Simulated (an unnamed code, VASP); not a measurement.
## BeTe in VASP and in the unnamed code

Contents of INCAR:

```
SYSTEM = BeTe
ALGO = Normal ; EDIFF = 1E-7
EDIFFG = -0.05 ; ENCUT = 600
GGA = PE ; GGA_COMPAT = .FALSE.
IBRION = 2 ; ISIF = 3
ISMEAR = 0 ; LASPH = .TRUE.
LCHARG = .FALSE. ; LREAL = .FALSE.
LWAVE = .FALSE. ; NELM = 120
NELMIN = 4 ; NSW = 80
PREC = Accurate ; SIGMA = 0.1
```

File KPOINTS:

```
k-points
0
G
  8 8 8
  0 0 0
```

File POSCAR:

```
BeTe
1.0
    0.0000000000      2.3037416220      2.3037416220
    2.3037416220      0.0000000000      2.3037416220
    2.3037416220      2.3037416220      0.0000000000
Be Te
1 1
Direct
    0.0000000000      0.0000000000      0.0000000000
    0.5000000000      0.5000000000      0.5000000000
```

Input for the unnamed code:

```yaml
crystal:
  lattice:
    - [0.0, 2.303741622, 2.303741622]
    - [2.303741622, 0.0, 2.303741622]
    - [2.303741622, 2.303741622, 0.0]
  atoms:
    - { symbol: Be, position: [0.0, 0.0, 0.0] }
    - { symbol: Te, position: [0.5, 0.5, 0.5] }
basis:
  ecutwfc: 420
kpoints:
  mp_grid: { grid: [8, 8, 8] }
hamiltonian:
  xc: pbe
scf:
  occupations: { method: gaussian, width: 0.1 }
output:
  forces: true
  stress: true
  eigenvalues: true
relax:
  adjacent_minimum: "off"
  f_tol: 0.05
  max_steps: 60
  cell: { stress_tol: 0.5 }
```

Alike in both runs: task relaxation of cell and atoms; functional PBE; k mesh 8 × 8 × 8; occupations gaussian, width 0.1 eV; no spin polarisation.

|  | VASP | unnamed code |
| --- | --- | --- |
| version | VASP 6.6.1 | unnamed code |
| potentials or method | VASP PAW PBE potentials, release 64 (Be, Te), cutoff 600 eV | scalar-relativistic, plane waves, PAW |
| valence electrons in the cell | 8 | 18 |

```tsv
	VASP	unnamed code	unnamed code less VASP
gap on the k mesh at the Fermi level, each at its own relaxed structure (eV)	none	none	-
relaxed volume (Å³/atom)	19.30	19.17	-0.129
relaxed cell length with the largest relative difference (Å)	3.793	3.785	-0.0085
```

A gap of «none» marks a metal or a gap that the smearing closes. VASP's potentials hold 8 valence electrons a cell and the unnamed code's 18, so a difference there can come from the potentials and not from the codes.

Spin-orbit coupling is off throughout. Noted on VASP's run: the volume moved by over 15 %.

Run times:

- unnamed code: 18 s of wall time on 1 thread of an Intel Xeon at 2.5 GHz (Skylake/Cascade Lake), started by `dft run input.yaml --threads 1 --pin off --max-ram 2560MiB --backend cpu --events-out ev --progress --plain --runs-dir out`.

Each time is that of a single run on a shared host, so it is rough. The unnamed code's time covers its whole relaxation, of 8 steps. The unnamed code was a development build. These times show the scale of the cost.
